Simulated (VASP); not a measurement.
# PC5 (P6/mmm) in VASP: single point with PBE

Aim: the single point of PC5 with PBE.

Program: VASP 6.6.1. These are calculated values, not measurements. Logs are shortened: lines on timing, memory, paths and dates and some standing lists are left out, and cuts for length are marked.

### Step 1. The cell of the first run

It takes space group P6/mmm (No. 191, hexagonal). The conventional cell has a = 4.677 Å, b = 4.677 Å, c = 2.382 Å, α = 90.00°, β = 90.00°, γ = 120.00°. Within 3.1 Å of P (site symmetry 6/mmm) lie 2 P at 2.38 Å and 18 C at 2.62 to 2.70 Å. Within 2.4 Å of C (site symmetry -6m2) lie 8 C at 1.80 to 2.38 Å. C (site symmetry mmm) has 10 C at 1.80 to 2.38 Å within 2.4 Å.

The cell was generated, and may not be a known phase.

### Step 2. Single point, PBE

Input file INCAR:

```
SYSTEM = PC5
  PREC = Accurate
  ENCUT = 600
  EDIFF = 1E-6
  ISMEAR = 0
  SIGMA = 0.2
  LREAL = .False.
  LASPH = .True.
  NELM = 120
  ALGO = Normal
  ISIF = 2
  LWAVE = .False.
  LCHARG = .False.
  GGA = PE
  NBANDS = 22
  GGA_COMPAT = .False.
```

Input file KPOINTS:

```
regular mesh
0
Gamma
  4 4 4
  0 0 0
```

Input file POSCAR:

```
PC5
1.0
    4.6771206907     -0.0000000027      0.0000000000
   -2.3385603430      4.0505053361      0.0000000000
    0.0000000000      0.0000000000      2.3823701689
P C
1 5
Direct
    0.0000000000      0.0000000000      0.0000000000
    0.3333333333      0.6666666667      0.0000000000
    0.6666666667      0.3333333333      0.0000000000
    0.5000000000      0.0000000000      0.5000000000
    0.5000000000      0.5000000000      0.5000000000
    0.0000000000      0.5000000000      0.5000000000
```

Potentials or basis: VASP PAW PBE potentials, release 64 (P, C).

Run with:

```console
cat potpaw_PBE.64/P/POTCAR potpaw_PBE.64/C/POTCAR > POTCAR
mpirun -np 1 vasp_std > vasp.out
```

OUTCAR:

```text
SYSTEM = PC5
   PREC = Accurate
   ENCUT = 600
   EDIFF = 1E-6
   ISMEAR = 0
   LREAL = .False.
   LASPH = .True.
   NELM = 120
   ISIF = 2
   GGA = PE

 ion  position               nearest neighbor table
   1  0.000  0.000  0.000-
   2  0.333  0.667  0.000-   6 1.80   6 1.80   4 1.80   4 1.80   5 1.80   5 1.80
   3  0.667  0.333  0.000-   6 1.80   6 1.80   4 1.80   4 1.80   5 1.80   5 1.80
   4  0.500  0.000  0.500-   2 1.80   3 1.80   2 1.80   3 1.80
   5  0.500  0.500  0.500-   2 1.80   3 1.80   2 1.80   3 1.80
   6  0.000  0.500  0.500-   2 1.80   3 1.80   2 1.80   3 1.80

  LATTYP: Found a hexagonal cell.
 ALAT       =     4.6771206907
 C/A-ratio  =     0.5093668362

  Lattice vectors:

 A1 = (   4.6771206907,  -0.0000000027,   0.0000000000)
 A2 = (  -2.3385603430,   4.0505053361,   0.0000000000)
 A3 = (   0.0000000000,   0.0000000000,   2.3823701689)

Analysis of symmetry for initial positions (statically):
=====================================================================
 Subroutine PRICEL returns:
 Original cell was already a primitive cell.

 Routine SETGRP: Setting up the symmetry group for a
 hexagonal supercell.

 Subroutine GETGRP returns: Found 24 space group operations
 (whereof 24 operations were pure point group operations)
 out of a pool of 24 trial point group operations.

The static configuration has the point symmetry D_6h.

Analysis of symmetry for dynamics (positions and initial velocities):
=====================================================================
 Subroutine PRICEL returns:
 Original cell was already a primitive cell.

 Routine SETGRP: Setting up the symmetry group for a
 hexagonal supercell.

 Subroutine GETGRP returns: Found 24 space group operations
 (whereof 24 operations were pure point group operations)
 out of a pool of 24 trial point group operations.

The dynamic configuration has the point symmetry D_6h.

 Subroutine INISYM returns: Found 24 space group operations
 (whereof 24 operations are pure point group operations),
 and found     1 'primitive' translations

----------------------------------------------------------------------------------------

                                     Primitive cell

  volume of cell :      45.1333

  direct lattice vectors                    reciprocal lattice vectors
     4.677120691 -0.000000003  0.000000000     0.213806756  0.123441388  0.000000000
    -2.338560343  4.050505336  0.000000000     0.000000000  0.246882776  0.000000000
     0.000000000  0.000000000  2.382370169     0.000000000  0.000000000  0.419750051

  length of vectors
     4.677120691  4.677120691  2.382370169     0.246882776  0.246882776  0.419750051

  position of ions in fractional coordinates (direct lattice)
     0.000000000  0.000000000  0.000000000
     0.333333333  0.666666667  0.000000000
     0.666666667  0.333333333  0.000000000
     0.500000000  0.000000000  0.500000000
     0.500000000  0.500000000  0.500000000
     0.000000000  0.500000000  0.500000000

  ion indices of the primitive-cell ions
   primitive index   ion index
                 1           1
                 2           2
                 3           3
                 4           4
                 5           5
                 6           6

----------------------------------------------------------------------------------------

 KPOINTS: regular mesh

Automatic generation of k-mesh.
 Grid dimensions read from file:
 generate k-points for:    4    4    4

 Generating k-lattice:

  Cartesian coordinates                     Fractional coordinates (reciprocal lattice)
     0.053451689  0.030860347  0.000000000     0.250000000  0.000000000  0.000000000
     0.000000000  0.061720694  0.000000000     0.000000000  0.250000000  0.000000000
     0.000000000  0.000000000  0.104937513     0.000000000  0.000000000  0.250000000

  Length of vectors
     0.061720694  0.061720694  0.104937513

  Shift w.r.t. Gamma in fractional coordinates (k-lattice)
     0.000000000  0.000000000  0.000000000

 Subroutine IBZKPT returns following result:
 ===========================================

 Found     12 irreducible k-points:

 Following reciprocal coordinates:
            Coordinates               Weight
  0.000000  0.000000  0.000000      1.000000
  0.250000  0.000000  0.000000      6.000000
  0.500000  0.000000  0.000000      3.000000
  0.250000  0.250000  0.000000      6.000000
  0.000000  0.000000  0.250000      2.000000
  0.250000  0.000000  0.250000     12.000000
  0.500000  0.000000  0.250000      6.000000
  0.250000  0.250000  0.250000     12.000000
  0.000000  0.000000  0.500000      1.000000
  0.250000  0.000000  0.500000      6.000000
  0.500000  0.000000  0.500000      3.000000
  0.250000  0.250000  0.500000      6.000000
   k-points           NKPTS =     12   k-points in BZ     NKDIM =     12   number of bands    NBANDS=     22
   number of dos      NEDOS =    301   number of ions     NIONS =      6
   total plane-waves  NPLWV =  32000
   dimension x,y,z NGX =    40 NGY =   40 NGZ =   20
   dimension x,y,z NGXF=    80 NGYF=   80 NGZF=   40
   ions per type =               1   5
   NGX,Y,Z   is equivalent  to a cutoff of  14.22, 14.22, 13.96 a.u.
   NGXF,Y,Z  is equivalent  to a cutoff of  28.44, 28.44, 27.91 a.u.
 SYSTEM =  PC5
   PREC   = accura    normal or accurate (medium, high low for compatibility)
   ISTART =      0    job   : 0-new  1-cont  2-samecut
   ICHARG =      2    charge: 1-file 2-atom 10-const
   ISPIN  =      1    spin polarized calculation?
   LNONCOLLINEAR =      F non collinear calculations
   LSORBIT =      F    spin-orbit coupling
   LASPH  =      T    aspherical Exc in radial PAW
   ENCUT  =  600.0 eV  44.10 Ry    6.64 a.u.   9.34  9.34  4.76*2*pi/ulx,y,z
   NELM   =    120;   NELMIN=  2; NELMDL= -5     # of ELM steps
   EDIFF  = 0.1E-05   stopping-criterion for ELM
   LREAL  =      F    real-space projection
   EDIFFG = 0.1E-04   stopping-criterion for IOM
   NSW    =      0    number of steps for IOM
   IBRION =     -1    ionic relax: 0-MD 1-quasi-New 2-CG
   NFREE  =      0    steps in history (QN), initial steepest desc. (CG)
   ISIF   =      2    stress and relaxation
   ISYM   =      2    0-nonsym 1-usesym 2-fastsym
   POTIM  = 0.5000    time-step for ionic-motion
   TEBEG  =    0.0;   TEEND  =   0.0 temperature during run
   PSTRESS=    0.0 pullay stress
   NELECT =      25.0000    total number of electrons
   NUPDOWN=      -1.0000    fix difference up-down
   EMIN   =  10.00;   EMAX   =-10.00  energy-range for DOS
   EFERMI =   0.00;   METHOD = LEGACY
   ISMEAR =     0;   SIGMA  =   0.20  broadening in eV -4-tet -1-fermi 0-gaus
   EFERMI_NEDOS =   21; number of points for ismear=-14 and -15
   IALGO  =     38    algorithm
   IMIX   =      4    mixing-type and parameters
     AMIX     =   0.40;   BMIX     =  1.00
     AMIX_MAG =   1.60;   BMIX_MAG =  1.00
  volume/ion in A,a.u.               =       7.52        50.76
  Fermi-wavevector in a.u.,A,eV,Ry     =   1.344485  2.540707 24.594419  1.807639
  Thomas-Fermi vector in A             =   2.472474
   LORBIT       =      0    0 simple, 1 ext, 2 COOP (PROOUT), +10 PAW based schemes
   GGA     = PE    functional components
   LHFCALC =     F    Hartree Fock is set to
   AEXX    =    0.0000 exact exchange contribution
   IVDW    =     0    specifies the selected vdW correction
   LEPSILON=     F    determine dielectric tensor
   LRPA    =     F    only Hartree local field effects (RPA)
 non-spin polarized calculation
 Gauss-broadening in eV      SIGMA  =   0.20
  energy-cutoff  :      600.00
  volume of cell :       45.13
 maximum number of plane-waves:      1533
 NGX is ok and might be reduce to    40
   NGX = 19   NGY = 19   NGZ =  9

 number of electron      24.9999999 magnetization

 Free energy of the ion-electron system (eV)
  ---------------------------------------------------
  ext. energy  EPLUGINS =         0.00000000
  ---------------------------------------------------
  free energy    TOTEN  =       -32.99483650 eV

  energy without entropy =      -32.95363863  energy(sigma->0) =      -32.97423756

 E-fermi :   9.4136     XC(G=0): -12.7961

 val. band max:        9.3932106263   @ k =   0.0000   0.0000   0.2500
 cond. band min:       9.4338245198   @ k =   0.5000   0.0000   0.2500
 fundamental gap:      0.0406138935
 Fermi energy:         9.4135918671

 k-point     1 :       0.0000    0.0000    0.0000
  band No.  band energies     occupation
      1     -10.3751      2.00000
      2      -5.1283      2.00000
      3      -3.1349      2.00000
      4      -3.1349      2.00000
      5      -2.1232      2.00000
      6       0.4073      2.00000
[... 14 lines left out ...]
     21      17.8269      0.00000
     22      18.3782      0.00000

 k-point     2 :       0.2500    0.0000    0.0000
  band No.  band energies     occupation
      1      -9.9538      2.00000
      2      -6.6189      2.00000
      3      -3.5372      2.00000
      4      -3.5061      2.00000
      5      -1.2014      2.00000
      6       1.6521      2.00000
[... 14 lines left out ...]
     21      18.1137      0.00000
     22      19.3544      0.00000

 k-point     3 :       0.5000    0.0000    0.0000
  band No.  band energies     occupation
      1      -9.0830      2.00000
      2      -8.1036      2.00000
      3      -4.1289      2.00000
      4      -3.8345      2.00000
      5       1.1798      2.00000
      6       2.4405      2.00000
[... 14 lines left out ...]
     21      18.5951      0.00000
     22      18.8953      0.00000
[... 176 lines left out ...]
 k-point    11 :       0.5000    0.0000    0.5000
  band No.  band energies     occupation
      1      -4.1227      2.00000
      2      -3.4932      2.00000
      3      -3.1223      2.00000
      4      -2.4440      2.00000
      5       1.0891      2.00000
      6       1.6485      2.00000
[... 14 lines left out ...]
     21      17.0528      0.00000
     22      18.8702      0.00000

 k-point    12 :       0.2500    0.2500    0.5000
  band No.  band energies     occupation
      1      -4.1721      2.00000
      2      -3.5790      2.00000
      3      -2.9948      2.00000
      4      -2.1629      2.00000
      5       0.0924      2.00000
      6       0.5703      2.00000
[... 14 lines left out ...]
     21      17.4996      0.00000
     22      18.0284      0.00000

------------------------ aborting loop because EDIFF is reached ----------------------------------------

  FORCE on cell =-STRESS in cart. coord.  units (eV):
  Direction    XX          YY          ZZ          XY          YZ          ZX
  --------------------------------------------------------------------------------------
  -------------------------------------------------------------------------------------
  Total       -0.0828134     -0.0828134     -0.1712464     -0.0000000      0.0000000      0.0000000
  in kB       -2.9397753     -2.9397753     -6.0790409     -0.0000000      0.0000000      0.0000000
  external PRESSURE =      -3.9861972 kB  Pullay stress =       0.0000000 kB

 VOLUME and BASIS-vectors are now :
 -----------------------------------------------------------------------------
  energy-cutoff  :      600.00
  volume of cell :       45.13
      direct lattice vectors                 reciprocal lattice vectors
     4.677120691 -0.000000003  0.000000000     0.213806756  0.123441388  0.000000000
    -2.338560343  4.050505336  0.000000000     0.000000000  0.246882776  0.000000000
     0.000000000  0.000000000  2.382370169     0.000000000  0.000000000  0.419750051

 POSITION                                       TOTAL-FORCE (eV/Angst)
 -----------------------------------------------------------------------------------
      0.00000      0.00000      0.00000        -0.000000      0.000000      0.000000
      0.00000      2.70034      0.00000         0.000000      0.000000      0.000000
      2.33856      1.35017      0.00000        -0.000000     -0.000000      0.000000
      2.33856     -0.00000      1.19119        -0.000000      0.000000      0.000000
      1.16928      2.02525      1.19119        -0.000000      0.000000      0.000000
     -1.16928      2.02525      1.19119        -0.000000      0.000000      0.000000
 -----------------------------------------------------------------------------------
    total drift:                               -0.000000     -0.000000     -0.000000

  FREE ENERGIE OF THE ION-ELECTRON SYSTEM (eV)
  ---------------------------------------------------
  free  energy   TOTEN  =       -32.9948365010 eV

  energy  without entropy=      -32.9536386268  energy(sigma->0) =      -32.97423756
```

Run time: 12 s. Hardware: 1 thread of Intel Xeon 8481C, shared host; peak memory 0.17 GiB.

What came out:

```
Free energy            : -32.9948 eV
Pressure               : -0.4 GPa
Band gap on the k mesh : zero (an odd number of electrons rules out a gap without spin polarisation)
```

Caveat: the k points lie up to 0.66 Å⁻¹ apart, too coarse for converged energies and pressures of a metal; an odd number of electrons without spin polarisation forces a metal; a magnetic or distorted state may lie lower.

The gap in the log of VASP goes by the Fermi energy; the results here count the filled bands.